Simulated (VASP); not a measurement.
CuPt6: relaxation of cell and atoms with PBE

Crystal: CuPt6.

```xyz
7
Lattice="-3.3160 3.3160 3.3160 3.3160 -3.3160 3.3160 3.3160 3.3160 -3.3160" Properties=species:S:1:pos:R:3 pbc="T T T"
Cu    0.0000    0.0000    0.0000
Pt    1.9335    0.0000    0.0000
Pt    4.6984    0.0000    0.0000
Pt    0.0000    1.9335    0.0000
Pt    0.0000    4.6984    0.0000
Pt    0.0000    0.0000    1.9335
Pt    0.0000    0.0000    4.6984
```

The cell was generated, and may not be a known phase.

* Program: VASP 6.6.1
* Task: relaxation of cell and atoms
* Functional: PBE
* Potentials or basis: VASP PAW PBE potentials, release 64 (Cu, Pt)
* Cutoff: 600 eV
* k mesh: 4 × 4 × 4
* Occupations: gaussian, width 0.1 eV
* Spin: no spin polarisation
* Dipole correction: no
* Further INCAR settings: ALGO = Normal; EDIFF = 1e-07; IBRION = 2; EDIFFG = -0.04; NSW = 90; ISIF = 3

The relaxed volume is 23.77 Å³/atom. The relaxed cell is a = 6.001 Å, b = 6.001 Å, c = 6.001 Å, α = 109.47°, β = 109.47°, γ = 109.47° and the space group after relaxing (to 0.1 Å) is Im-3m (No. 229). The pressure after relaxing is 0.0 GPa, the largest force after relaxing is 0.008 eV/Å and the band gap on the k mesh is zero (an odd number of electrons rules out a gap without spin polarisation).

Forces in eV/Å, atoms in the order of the input:
```
Cu   0.000  0.000  0.000
Pt   0.008  0.000  0.000
Pt  -0.008  0.000  0.000
Pt   0.000  0.008  0.000
Pt   0.000 -0.008  0.000
Pt   0.000  0.000  0.008
Pt   0.000  0.000 -0.008
```

Final structure:
```
Cu Pt
1.0
    -3.46466    3.46466    3.46466
     3.46466   -3.46466    3.46466
     3.46466    3.46466   -3.46466
Cu Pt
1 6
Direct
  0.00000 0.00000 0.00000
  0.00000 0.32580 0.32580
  0.00000 0.67420 0.67420
  0.32580 0.00000 0.32580
  0.67420 0.00000 0.67420
  0.32580 0.32580 0.00000
  0.67420 0.67420 0.00000
```

Levels at points of the mesh, in eV from the Fermi level:
```tsv
k point	band 33	band 34	band 35	band 36	band 37	band 38	band 39	band 40
(0.00, 0.00, 0.00)	-0.41	0.21	0.21	0.21	0.62	1.16	1.16	1.33
(0.50, 0.00, 0.00)	-0.30	-0.21	-0.12	-0.05	0.21	0.47	0.89	2.05
(0.50, 0.50, 0.50)	-0.44	-0.43	-0.43	-0.43	0.09	0.09	0.21	0.21
```

Wall time 19 min on 1 thread of AMD EPYC 7R43 64-Core Processor (Zen 3), on a shared host, peak memory 0.34 GiB.

Caveat: spin-orbit coupling is left out, which moves the levels of the heavy elements.
